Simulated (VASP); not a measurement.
# LiSc3 (P-6m2) in VASP: relaxation of cell and atoms with PBE

Aim: the relaxation of cell and atoms of LiSc3 with PBE.

Program: VASP 6.6.1. These are calculated values, not measurements. Logs are shortened: lines on timing, memory, paths and dates and some standing lists are left out, and cuts for length are marked.

### 1 The cell of the first run

Symmetry: P-6m2, No. 187, hexagonal system. The conventional cell has a = 3.263 Å, b = 3.263 Å, c = 10.286 Å, α = 90.00°, β = 90.00°, γ = 120.00°. Li (site symmetry -6m2) has 6 Sc at 3.19 Å and 6 Li at 3.26 Å within 4.2 Å. Within 4.2 Å of Sc (site symmetry -6m2) lie 12 Sc at 3.18 to 3.26 Å. Sc (site symmetry 3m) has 9 Sc at 3.18 to 3.26 Å and 3 Li at 3.19 Å within 4.2 Å.

The cell was generated, and may not be a known phase.

### 2 Relaxation of cell and atoms, PBE

The input, INCAR:

```
PREC = Accurate
ENCUT = 600
EDIFF = 1E-6
ISMEAR = 0
SIGMA = 0.1
LREAL = False
LASPH = True
NELM = 100
ALGO = Fast
ISIF = 3
LWAVE = False
LCHARG = False
GGA = PE
IBRION = 2
NSW = 100
EDIFFG = -0.01
```

The input, KPOINTS:

```
Automatic mesh
0
Gamma
  12 12 4
```

The input, POSCAR:

```
LiSc3
1.0
    3.2633354557      0.0000000000      0.0000000000
   -1.6316677278      2.8261314057      0.0000000000
    0.0000000000      0.0000000000     10.2860235155
Li Sc
1 3
Direct
    0.0000000000      0.0000000000      0.5000000000
    0.0000000000      0.0000000000      0.0000000000
    0.6666666667      0.3333333333      0.7508524727
    0.6666666667      0.3333333333      0.2491475273
```

Potentials or basis: VASP PAW PBE potentials, release 64 (Li_sv, Sc_sv).

On the command line:

```sh
$ cat potpaw_PBE.64/Li_sv/POTCAR potpaw_PBE.64/Sc_sv/POTCAR > POTCAR
$ mpirun -np 1 vasp_std > vasp.out
```

OUTCAR:

```text
PREC = Accurate
   ENCUT = 600
   EDIFF = 1E-6
   ISMEAR = 0
   LREAL = False
   LASPH = True
   NELM = 100
   ISIF = 3
   GGA = PE
   IBRION = 2
   NSW = 100
   EDIFFG = -0.01

 ion  position               nearest neighbor table
   1  0.000  0.000  0.500-
   2  0.000  0.000  0.000-   3 3.18   4 3.18   3 3.18   4 3.18   3 3.18   4 3.18
   3  0.667  0.333  0.751-   2 3.18   2 3.18   2 3.18
   4  0.667  0.333  0.249-   2 3.18   2 3.18   2 3.18

  LATTYP: Found a hexagonal cell.
 ALAT       =     3.2633354557
 C/A-ratio  =     3.1519969844

  Lattice vectors:

 A1 = (   3.2633354557,   0.0000000000,   0.0000000000)
 A2 = (  -1.6316677278,   2.8261314057,   0.0000000000)
 A3 = (   0.0000000000,   0.0000000000,  10.2860235155)

Analysis of symmetry for initial positions (statically):
=====================================================================
 Subroutine PRICEL returns:
 Original cell was already a primitive cell.

 Routine SETGRP: Setting up the symmetry group for a
 hexagonal supercell.

 Subroutine GETGRP returns: Found 12 space group operations
 (whereof 12 operations were pure point group operations)
 out of a pool of 24 trial point group operations.

The static configuration has the point symmetry D_3h.

Analysis of symmetry for dynamics (positions and initial velocities):
=====================================================================
 Subroutine PRICEL returns:
 Original cell was already a primitive cell.

 Routine SETGRP: Setting up the symmetry group for a
 hexagonal supercell.

 Subroutine GETGRP returns: Found 12 space group operations
 (whereof 12 operations were pure point group operations)
 out of a pool of 24 trial point group operations.

The dynamic configuration has the point symmetry D_3h.

 Subroutine INISYM returns: Found 12 space group operations
 (whereof 12 operations are pure point group operations),
 and found     1 'primitive' translations

----------------------------------------------------------------------------------------

                                     Primitive cell

  volume of cell :      94.8640

  direct lattice vectors                    reciprocal lattice vectors
     3.263335456  0.000000000  0.000000000     0.306434939  0.176920294  0.000000000
    -1.631667728  2.826131406  0.000000000     0.000000000  0.353840589  0.000000000
     0.000000000  0.000000000 10.286023516     0.000000000  0.000000000  0.097219299

[... 90 lines left out ...]
   NSW    =    100    number of steps for IOM
   IBRION =      2    ionic relax: 0-MD 1-quasi-New 2-CG
   NFREE  =      1    steps in history (QN), initial steepest desc. (CG)
   ISIF   =      3    stress and relaxation
   ISYM   =      2    0-nonsym 1-usesym 2-fastsym
   POTIM  = 0.5000    time-step for ionic-motion
   TEBEG  =    0.0;   TEEND  =   0.0 temperature during run
   PSTRESS=    0.0 pullay stress
   NELECT =      36.0000    total number of electrons
   NUPDOWN=      -1.0000    fix difference up-down
   EMIN   =  10.00;   EMAX   =-10.00  energy-range for DOS
   EFERMI =   0.00;   METHOD = LEGACY
   ISMEAR =     0;   SIGMA  =   0.10  broadening in eV -4-tet -1-fermi 0-gaus
   EFERMI_NEDOS =   21; number of points for ismear=-14 and -15
   IALGO  =     68    algorithm
   IMIX   =      4    mixing-type and parameters
     AMIX     =   0.40;   BMIX     =  1.00
     AMIX_MAG =   1.60;   BMIX_MAG =  1.00
  volume/ion in A,a.u.               =      23.72       160.04
  Fermi-wavevector in a.u.,A,eV,Ry     =   1.185246  2.239790 19.113572  1.404808
  Thomas-Fermi vector in A             =   2.321444
   LORBIT       =      0    0 simple, 1 ext, 2 COOP (PROOUT), +10 PAW based schemes
   GGA     = PE    functional components
   LHFCALC =     F    Hartree Fock is set to
   AEXX    =    0.0000 exact exchange contribution
   IVDW    =     0    specifies the selected vdW correction
   LEPSILON=     F    determine dielectric tensor
   LRPA    =     F    only Hartree local field effects (RPA)
 conjugate gradient relaxation of ions
 non-spin polarized calculation
 RMM-DIIS sequential band-by-band and
 Gauss-broadening in eV      SIGMA  =   0.10
  energy-cutoff  :      600.00
  volume of cell :       94.86
 maximum number of plane-waves:      3233
 NGX is ok and might be reduce to    28

--------------------------------------- Ionic step        1  -------------------------------------------

 number of electron      35.9999999 magnetization

 Free energy of the ion-electron system (eV)
  ---------------------------------------------------
  ext. energy  EPLUGINS =         0.00000000
  ---------------------------------------------------
  free energy    TOTEN  =       -20.27872765 eV

  energy without entropy =      -20.24071485  energy(sigma->0) =      -20.25972125

------------------------ aborting loop because EDIFF is reached ----------------------------------------

  FORCE on cell =-STRESS in cart. coord.  units (eV):
  Direction    XX          YY          ZZ          XY          YZ          ZX
  --------------------------------------------------------------------------------------
  -------------------------------------------------------------------------------------
  Total        0.3167922      0.3167922      0.1342536      0.0000000      0.0000000      0.0000000
  in kB        5.3503659      5.3503659      2.2674349      0.0000000      0.0000000      0.0000000
  external PRESSURE =       4.3227222 kB  Pullay stress =       0.0000000 kB
[... 253 lines left out ...]
--------------------------------------- Ionic step        8  -------------------------------------------

 number of electron      35.9999997 magnetization

 Free energy of the ion-electron system (eV)
  ---------------------------------------------------
  ext. energy  EPLUGINS =         0.00000000
  ---------------------------------------------------
  free energy    TOTEN  =       -20.28059206 eV

  energy without entropy =      -20.24264593  energy(sigma->0) =      -20.26161900

 E-fermi :   2.9275     XC(G=0):  -9.1951

 val. band max:        2.9250244161   @ k =   0.4167   0.0833   0.5000
 cond. band min:       2.9276794528   @ k =   0.4167  -0.0000   0.2500
 fundamental gap:      0.0026550367
 Fermi energy:         2.9274524061

 k-point     1 :       0.0000    0.0000    0.0000
  band No.  band energies     occupation
      1     -46.6658      2.00000
      2     -46.6638      2.00000
      3     -46.2615      2.00000
      4     -43.1736      2.00000
      5     -25.3801      2.00000
      6     -25.3174      2.00000
[... 589 lines left out ...]
     21       3.9607      0.00000
     22       4.2864      0.00000

 [... further k-points ...]
[... 5 lines left out ...]
  --------------------------------------------------------------------------------------
  -------------------------------------------------------------------------------------
  Total        0.0039243      0.0039243      0.0095890      0.0000000      0.0000000      0.0000000
  in kB        0.0655720      0.0655720      0.1602240      0.0000000      0.0000000      0.0000000
  external PRESSURE =       0.0971226 kB  Pullay stress =       0.0000000 kB
[... 19 lines left out ...]
  FREE ENERGIE OF THE ION-ELECTRON SYSTEM (eV)
  ---------------------------------------------------
  free  energy   TOTEN  =       -20.2805920583 eV

  energy  without entropy=      -20.2426459321  energy(sigma->0) =      -20.26161900

 reached required accuracy - stopping structural energy minimisation
```

CONTCAR:

```text
LiSc3
   1.00000000000000
     3.2821182430199278    0.0000000000003329   -0.0000000000000000
    -1.6410591214593879    2.8423977766726565    0.0000000000000000
     0.0000000000000000    0.0000000000000000   10.2781655331240902
  Li              Sc
     1     3
Direct
     0.0000000000000000    0.0000000000000000    0.5000000000000000
     0.0000000000000000    0.0000000000000000    1.0000000000000000
     0.6666666667000030    0.3333333332999970    0.7513443815679554
     0.6666666667000030    0.3333333332999970    0.2486556184320446

  0.00000000E+00  0.00000000E+00  0.00000000E+00
  0.00000000E+00  0.00000000E+00  0.00000000E+00
  0.00000000E+00  0.00000000E+00  0.00000000E+00
  0.00000000E+00  0.00000000E+00  0.00000000E+00
```

Wall time 13 min (1 thread of AMD EPYC 9R45 (Zen 5), shared host); peak memory 0.31 GiB.

What came out:

- Free energy: -20.2806 eV
- Relaxed volume: 23.97 Å³/atom
- Relaxed cell: a = 3.282 Å, b = 3.282 Å, c = 10.278 Å, α = 90.00°, β = 90.00°, γ = 120.00°
- Space group after relaxing (to 0.1 Å): P-6m2 (No. 187)
- Energy gained by relaxing: 0.5 meV/atom
- Ionic steps: 8
- Pressure after relaxing: 0.0 GPa
- Largest force after relaxing: 0.008 eV/Å
- Band gap on the k mesh: zero (bands 18 and 19 overlap by 0.63 eV)

Forces on the atoms (eV/Å):
```
Li   0.000  0.000  0.000
Sc   0.000  0.000  0.000
Sc   0.000  0.000  0.008
Sc   0.000  0.000 -0.008
```

The path:
```tsv
step	energy change (eV)	largest force (eV/Å)	pressure (GPa)	volume (Å³)
1	0.0000	0.0140	0.43	94.86
2	-0.0016	0.0287	0.02	95.75
3	-0.0016	0.0312	-0.01	95.86
4	-0.0016	0.0339	-0.11	96.09
5	-0.0016	0.0308	-0.03	95.91
6	-0.0018	0.0223	-0.02	95.90
7	-0.0019	0.0108	0.00	95.89
8	-0.0019	0.0076	0.01	95.89
```

Final structure:
```
Li Sc
1.0
     3.28212    0.00000    0.00000
    -1.64106    2.84240    0.00000
     0.00000    0.00000   10.27817
Li Sc
1 3
Direct
  0.00000 0.00000 0.50000
  0.00000 0.00000 0.00000
  0.66667 0.33333 0.75134
  0.66667 0.33333 0.24866
```

Levels at points of the mesh, in eV from the Fermi level:
```
           k point  band 16  band 17  band 18  band 19  band 20  band 21
(0.00, 0.00, 0.00)    -2.91    -1.09     0.43     0.88     1.50     1.53
(0.50, 0.00, 0.00)    -1.20    -0.33    -0.32    -0.20     0.35     1.02
(0.00, 0.00, 0.50)    -2.31    -1.41     0.37     0.84     1.49     1.49
(0.50, 0.00, 0.50)    -1.13    -0.63    -0.23    -0.02     0.45     0.78
```

Caveat: the cutoff is under 1.25 times the usual one of these potentials, so pressure, stress and relaxed cells hold a basis-set (Pulay) error.
